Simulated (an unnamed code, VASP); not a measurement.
**Pb2O: VASP beside the unnamed code**

```xyz
6
Lattice="-2.6788 2.6788 4.7383 2.6788 -2.6788 4.7383 2.6788 2.6788 -4.7383" Properties=species:S:1:pos:R:3 pbc="T T T"
Pb    0.0000    0.0000    2.4814
Pb    2.6788    0.0000    0.1122
Pb    2.6788    0.0000    4.6261
Pb    0.0000    0.0000    6.9952
O     0.0000    0.0000    0.0000
O     0.0000    2.6788    2.3691
```

Alike in both runs: functional PBE; k mesh 10 × 10 × 10; occupations gaussian, width 0.1 eV; no spin polarisation.

The unnamed code relaxed the structure, and its values are those at the end. VASP's run is a single point on that final structure, the one shown.

|  | VASP | unnamed code |
| --- | --- | --- |
| version | VASP 6.6.1 | unnamed code |
| potentials or method | VASP PAW PBE potentials, release 64 (Pb_d, O) | scalar-relativistic, plane waves, PAW |
| plane-wave cutoff (eV) | 520 | 420 |
| valence electrons in the cell | 68 | 68 |

|  | VASP | unnamed code | unnamed code less VASP |
| --- | --- | --- | --- |
| gap on the k mesh at the Fermi level (eV) | none | none | - |
| pressure (GPa) | -0.1 | 0.0 | +0.06 |
| rms of the force components (eV/Å) | 0.004 | 0.001 | -0.0032 |

A gap of «none» marks a metal or a gap that the smearing closes.

Spin-orbit coupling is off throughout.

How long it took:

- unnamed code: 187 s of wall time on 1 thread of an Arm Neoverse V2, started by `dft run input.yaml --threads 1 --pin off --max-ram 2560MiB --backend cpu --events-out ev --progress --plain --runs-dir out`.

Each time is that of a single run on a shared host, so it is rough. The unnamed code's time covers its whole relaxation, of 6 steps. The unnamed code was a development build.
